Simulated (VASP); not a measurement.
# Ti5Si (R32) in VASP: a series of runs

Ti5Si is run at these levels: PBEsol; tasks: single point.

All numbers are computed with VASP 6.6.1; they aren't measurements. Logs are shortened: lines on timing, memory, paths and dates and some standing lists are left out, and cuts for length are marked.

### Step 1. The cell of the first run

It takes space group R32 (No. 155, trigonal). The conventional cell has a = 5.046 Å, b = 5.046 Å, c = 13.323 Å, α = 90.00°, β = 90.00°, γ = 120.00°. Within 3.7 Å of Ti (site symmetry 3) lie 12 Ti at 2.83 to 3.66 Å and 3 Si at 2.92 Å. Ti (site symmetry 2) has 10 Ti at 2.69 to 3.45 Å and 2 Si at 2.71 Å within 3.5 Å. Si (site symmetry 32) has 12 Ti at 2.71 to 2.92 Å within 3.6 Å.

### Step 2. Single point, PBEsol

INCAR reads:

```
SYSTEM = Ti5Si
  PREC = Accurate
  ENCUT = 500
  EDIFF = 1E-6
  ISMEAR = 0
  SIGMA = 0.2
  LREAL = .False.
  LASPH = .True.
  NELM = 120
  ALGO = Normal
  ISIF = 2
  LWAVE = .False.
  LCHARG = .False.
  GGA = PS
  NBANDS = 41
  GGA_COMPAT = .False.
```

KPOINTS reads:

```
regular mesh
0
Gamma
  6 6 6
  0 0 0
```

POSCAR reads:

```
Ti5Si
1.0
    2.5228393509      1.4565619783      4.4409048145
   -2.5228393509      1.4565619783      4.4409048145
    0.0000000000     -2.9131239567      4.4409048145
Ti Si
5 1
Direct
    0.1514396700      0.1514396700      0.1514396700
    0.6053500000      0.3946500000      0.0000000000
    0.0000000000      0.6053500000      0.3946500000
    0.8485603300      0.8485603300      0.8485603300
    0.3946500000      0.0000000000      0.6053500000
    0.5000000000      0.5000000000      0.5000000000
```

Potentials or basis: VASP PAW PBE potentials, release 64 (Ti_sv, Si).

Launch:

```sh
$ cat potpaw_PBE.64/Ti_sv/POTCAR potpaw_PBE.64/Si/POTCAR > POTCAR
$ mpirun -np 1 vasp_std > vasp.out
```

OUTCAR:

```text
SYSTEM = Ti5Si
   PREC = Accurate
   ENCUT = 500
   EDIFF = 1E-6
   ISMEAR = 0
   LREAL = .False.
   LASPH = .True.
   NELM = 120
   ISIF = 2
   GGA = PS

 ion  position               nearest neighbor table
   1  0.151  0.151  0.151-   3 2.83   5 2.83   2 2.83   2 2.88   5 2.88   3 2.88   6 2.92   6 2.92
                             6 2.92
   2  0.605  0.395  0.000-   5 2.69   3 2.69   5 2.69   3 2.69   6 2.71   6 2.71   4 2.83   1 2.83
                             4 2.88   1 2.88
   3  0.000  0.605  0.395-   2 2.69   2 2.69   5 2.69   5 2.69   6 2.71   6 2.71   1 2.83   4 2.83
                             4 2.88   1 2.88
   4  0.849  0.849  0.849-   5 2.83   3 2.83   2 2.83   2 2.88   3 2.88   5 2.88   6 2.92   6 2.92
                             6 2.92
   5  0.395  0.000  0.605-   2 2.69   2 2.69   3 2.69   3 2.69   6 2.71   6 2.71   4 2.83   1 2.83
                             1 2.88   4 2.88
   6  0.500  0.500  0.500-   3 2.71   5 2.71   2 2.71   2 2.71   5 2.71   3 2.71   1 2.92   4 2.92
                             4 2.92   1 2.92   1 2.92   4 2.92

  LATTYP: Found a trigonal (rhomboedric) cell.
 ALAT       =     5.3111135140
 COS(alpha) =     0.5487283809

  Lattice vectors:

 A1 = (   2.5228393509,   1.4565619783,   4.4409048145)
 A2 = (  -2.5228393509,   1.4565619783,   4.4409048145)
 A3 = (   0.0000000000,  -2.9131239567,   4.4409048145)

Analysis of symmetry for initial positions (statically):
=====================================================================
 Subroutine PRICEL returns:
 Original cell was already a primitive cell.

 Routine SETGRP: Setting up the symmetry group for a
 trigonal (rhombohedral) supercell.

 Subroutine GETGRP returns: Found  6 space group operations
 (whereof  6 operations were pure point group operations)
 out of a pool of 12 trial point group operations.

The static configuration has the point symmetry D_3 .

Analysis of symmetry for dynamics (positions and initial velocities):
=====================================================================
 Subroutine PRICEL returns:
 Original cell was already a primitive cell.

 Routine SETGRP: Setting up the symmetry group for a
 trigonal (rhombohedral) supercell.

 Subroutine GETGRP returns: Found  6 space group operations
 (whereof  6 operations were pure point group operations)
 out of a pool of 12 trial point group operations.

The dynamic configuration has the point symmetry D_3 .

 Subroutine INISYM returns: Found  6 space group operations
 (whereof  6 operations are pure point group operations),
 and found     1 'primitive' translations

----------------------------------------------------------------------------------------

                                     Primitive cell

  volume of cell :      97.9132

  direct lattice vectors                    reciprocal lattice vectors
     2.522839351  1.456561978  4.440904814     0.198189393  0.114424699  0.075059779
    -2.522839351  1.456561978  4.440904814    -0.198189393  0.114424699  0.075059779
     0.000000000 -2.913123957  4.440904814     0.000000000 -0.228849399  0.075059779

  length of vectors
     5.311113514  5.311113514  5.311113514     0.240844385  0.240844385  0.240844385

  position of ions in fractional coordinates (direct lattice)
     0.151439670  0.151439670  0.151439670
     0.605350000  0.394650000  0.000000000
     1.000000000  0.605350000  0.394650000
     0.848560330  0.848560330  0.848560330
     0.394650000  1.000000000  0.605350000
     0.500000000  0.500000000  0.500000000

  ion indices of the primitive-cell ions
   primitive index   ion index
                 1           1
                 2           2
                 3           3
                 4           4
                 5           5
                 6           6

----------------------------------------------------------------------------------------

 KPOINTS: regular mesh

Automatic generation of k-mesh.
 Grid dimensions read from file:
 generate k-points for:    6    6    6

 Generating k-lattice:

  Cartesian coordinates                     Fractional coordinates (reciprocal lattice)
     0.033031566  0.019070783  0.012509963     0.166666667 -0.000000000 -0.000000000
    -0.033031566  0.019070783  0.012509963    -0.000000000  0.166666667 -0.000000000
     0.000000000 -0.038141566  0.012509963     0.000000000  0.000000000  0.166666667

  Length of vectors
     0.040140731  0.040140731  0.040140731

  Shift w.r.t. Gamma in fractional coordinates (k-lattice)
     0.000000000  0.000000000  0.000000000

 Subroutine IBZKPT returns following result:
 ===========================================

 Found     32 irreducible k-points:

 Following reciprocal coordinates:
            Coordinates               Weight
  0.000000  0.000000  0.000000      1.000000
  0.166667  0.000000  0.000000      6.000000
  0.333333  0.000000  0.000000      6.000000
  0.500000  0.000000  0.000000      3.000000
  0.166667  0.166667  0.000000      6.000000
  0.333333  0.166667  0.000000     12.000000
[... 16 lines left out ...]
  0.500000  0.500000  0.166667      6.000000
 -0.333333  0.500000  0.166667     12.000000
 [... further k-points ...]
   k-points           NKPTS =     32   k-points in BZ     NKDIM =     32   number of bands    NBANDS=     41
   number of dos      NEDOS =    301   number of ions     NIONS =      6
   total plane-waves  NPLWV =  64000
   dimension x,y,z NGX =    40 NGY =   40 NGZ =   40
   dimension x,y,z NGXF=    80 NGYF=   80 NGZF=   80
   ions per type =               5   1
   NGX,Y,Z   is equivalent  to a cutoff of  12.52, 12.52, 12.52 a.u.
   NGXF,Y,Z  is equivalent  to a cutoff of  25.04, 25.04, 25.04 a.u.
 SYSTEM =  Ti5Si
   PREC   = accura    normal or accurate (medium, high low for compatibility)
   ISTART =      0    job   : 0-new  1-cont  2-samecut
   ICHARG =      2    charge: 1-file 2-atom 10-const
   ISPIN  =      1    spin polarized calculation?
   LNONCOLLINEAR =      F non collinear calculations
   LSORBIT =      F    spin-orbit coupling
   LASPH  =      T    aspherical Exc in radial PAW
   ENCUT  =  500.0 eV  36.75 Ry    6.06 a.u.   9.68  9.68  9.68*2*pi/ulx,y,z
   NELM   =    120;   NELMIN=  2; NELMDL= -5     # of ELM steps
   EDIFF  = 0.1E-05   stopping-criterion for ELM
   LREAL  =      F    real-space projection
   EDIFFG = 0.1E-04   stopping-criterion for IOM
   NSW    =      0    number of steps for IOM
   IBRION =     -1    ionic relax: 0-MD 1-quasi-New 2-CG
   NFREE  =      0    steps in history (QN), initial steepest desc. (CG)
   ISIF   =      2    stress and relaxation
   ISYM   =      2    0-nonsym 1-usesym 2-fastsym
   POTIM  = 0.5000    time-step for ionic-motion
   TEBEG  =    0.0;   TEEND  =   0.0 temperature during run
   PSTRESS=    0.0 pullay stress
   NELECT =      64.0000    total number of electrons
   NUPDOWN=      -1.0000    fix difference up-down
   EMIN   =  10.00;   EMAX   =-10.00  energy-range for DOS
   EFERMI =   0.00;   METHOD = LEGACY
   ISMEAR =     0;   SIGMA  =   0.20  broadening in eV -4-tet -1-fermi 0-gaus
   EFERMI_NEDOS =   21; number of points for ismear=-14 and -15
   IALGO  =     38    algorithm
   IMIX   =      4    mixing-type and parameters
     AMIX     =   0.40;   BMIX     =  1.00
     AMIX_MAG =   1.60;   BMIX_MAG =  1.00
  volume/ion in A,a.u.               =      16.32       110.13
  Fermi-wavevector in a.u.,A,eV,Ry     =   1.420761  2.684849 27.464205  2.018562
  Thomas-Fermi vector in A             =   2.541642
   LORBIT       =      0    0 simple, 1 ext, 2 COOP (PROOUT), +10 PAW based schemes
   GGA     = PS    functional components
   LHFCALC =     F    Hartree Fock is set to
   AEXX    =    0.0000 exact exchange contribution
   IVDW    =     0    specifies the selected vdW correction
   LEPSILON=     F    determine dielectric tensor
   LRPA    =     F    only Hartree local field effects (RPA)
 non-spin polarized calculation
 Gauss-broadening in eV      SIGMA  =   0.20
  energy-cutoff  :      500.00
  volume of cell :       97.91
 maximum number of plane-waves:      2516
   NGX = 19   NGY = 19   NGZ = 19

 number of electron      63.9999999 magnetization

 Free energy of the ion-electron system (eV)
  ---------------------------------------------------
  ext. energy  EPLUGINS =         0.00000000
  ---------------------------------------------------
  free energy    TOTEN  =       -49.42735413 eV

  energy without entropy =      -49.31198776  energy(sigma->0) =      -49.36967095

 E-fermi :   8.6539     XC(G=0): -11.7267

 val. band max:        8.6470460074   @ k =   0.5000   0.1667   0.0000
 cond. band min:       8.6590204505   @ k =  -0.3333   0.3333   0.1667
 fundamental gap:      0.0119744430
 Fermi energy:         8.6539262299

 k-point     1 :       0.0000    0.0000    0.0000
  band No.  band energies     occupation
      1     -47.8721      2.00000
      2     -47.7963      2.00000
      3     -47.6643      2.00000
      4     -47.5301      2.00000
      5     -47.5301      2.00000
      6     -24.4681      2.00000
[... 33 lines left out ...]
     40      10.3951      0.00000
     41      10.4500      0.00000

 k-point     2 :       0.1667    0.0000    0.0000
  band No.  band energies     occupation
      1     -47.8660      2.00000
      2     -47.7997      2.00000
      3     -47.6584      2.00000
      4     -47.5390      2.00000
      5     -47.5302      2.00000
      6     -24.4605      2.00000
[... 33 lines left out ...]
     40      10.3964      0.00000
     41      10.5984      0.00000

 k-point     3 :       0.3333    0.0000    0.0000
  band No.  band energies     occupation
      1     -47.8512      2.00000
      2     -47.8091      2.00000
      3     -47.6424      2.00000
      4     -47.5612      2.00000
      5     -47.5303      2.00000
      6     -24.4634      2.00000
[... 33 lines left out ...]
     40      10.5777      0.00000
     41      10.6502      0.00000

 k-point     4 :       0.5000    0.0000    0.0000
  band No.  band energies     occupation
      1     -47.8402      2.00000
      2     -47.8173      2.00000
      3     -47.6293      2.00000
      4     -47.5774      2.00000
      5     -47.5303      2.00000
      6     -24.4734      2.00000
[... 825 lines left out ...]
     40      10.3989      0.00000
     41      10.5932      0.00000

 k-point    23 :       0.5000    0.5000    0.1667
  band No.  band energies     occupation
      1     -47.8412      2.00000
      2     -47.8099      2.00000
      3     -47.6504      2.00000
      4     -47.5628      2.00000
      5     -47.5302      2.00000
      6     -24.4260      2.00000
[... 33 lines left out ...]
     40      10.4270      0.00000
     41      10.6624      0.00000

 k-point    24 :      -0.3333    0.5000    0.1667
  band No.  band energies     occupation
      1     -47.8339      2.00000
      2     -47.8180      2.00000
      3     -47.6318      2.00000
      4     -47.5810      2.00000
      5     -47.5301      2.00000
      6     -24.4075      2.00000
[... 33 lines left out ...]
     40      10.4865      0.00000
     41      10.7227      0.00000

 [... further k-points ...]

------------------------ aborting loop because EDIFF is reached ----------------------------------------

  FORCE on cell =-STRESS in cart. coord.  units (eV):
  Direction    XX          YY          ZZ          XY          YZ          ZX
  --------------------------------------------------------------------------------------
  -------------------------------------------------------------------------------------
  Total       -2.7249956     -2.7249956     -2.7591039      0.0000000      0.0000000      0.0000000
  in kB      -44.5897571    -44.5897571    -45.1478800      0.0000000      0.0000000      0.0000000
  external PRESSURE =     -44.7757981 kB  Pullay stress =       0.0000000 kB

 VOLUME and BASIS-vectors are now :
 -----------------------------------------------------------------------------
  energy-cutoff  :      500.00
  volume of cell :       97.91
      direct lattice vectors                 reciprocal lattice vectors
     2.522839351  1.456561978  4.440904814     0.198189393  0.114424699  0.075059779
    -2.522839351  1.456561978  4.440904814    -0.198189393  0.114424699  0.075059779
     0.000000000 -2.913123957  4.440904814     0.000000000 -0.228849399  0.075059779

 POSITION                                       TOTAL-FORCE (eV/Angst)
 -----------------------------------------------------------------------------------
      0.00000     -0.00000      2.01759         0.000000     -0.000000      0.008635
      0.53156      1.45656      4.44090        -0.069567      0.000000      0.000000
     -1.52720     -0.26793      4.44090         0.034784     -0.060247      0.000000
      0.00000     -0.00000     11.30513         0.000000      0.000000     -0.008635
      0.99564     -1.18863      4.44090         0.034784      0.060247      0.000000
      0.00000     -0.00000      6.66136         0.000000      0.000000      0.000000
 -----------------------------------------------------------------------------------
    total drift:                                0.000000     -0.000000      0.000000

  FREE ENERGIE OF THE ION-ELECTRON SYSTEM (eV)
  ---------------------------------------------------
  free  energy   TOTEN  =       -49.4273541320 eV

  energy  without entropy=      -49.3119877629  energy(sigma->0) =      -49.36967095
```

Wall time 2.4 min (1 thread of Intel Xeon 8481C, shared host); peak memory 0.28 GiB.

Results:

```yaml
Free_energy: -49.4274 eV
Pressure: -4.5 GPa
Largest_force: 0.070 eV/Å
Band_gap_on_the_k_mesh: zero (bands 32 and 33 overlap by 0.49 eV)
```

Forces in eV/Å, atoms in the order of the input:
```
Ti   0.000  0.000  0.009
Ti  -0.070  0.000  0.000
Ti   0.035 -0.060  0.000
Ti   0.000  0.000 -0.009
Ti   0.035  0.060  0.000
Si   0.000  0.000  0.000
```

Caveat: the cell stands under tension; the PAW data sets were made with another functional, which shifts forces and pressure a little.

[end of part 1 of 2]

The gap in the log of VASP goes by the Fermi energy; the results here count the filled bands.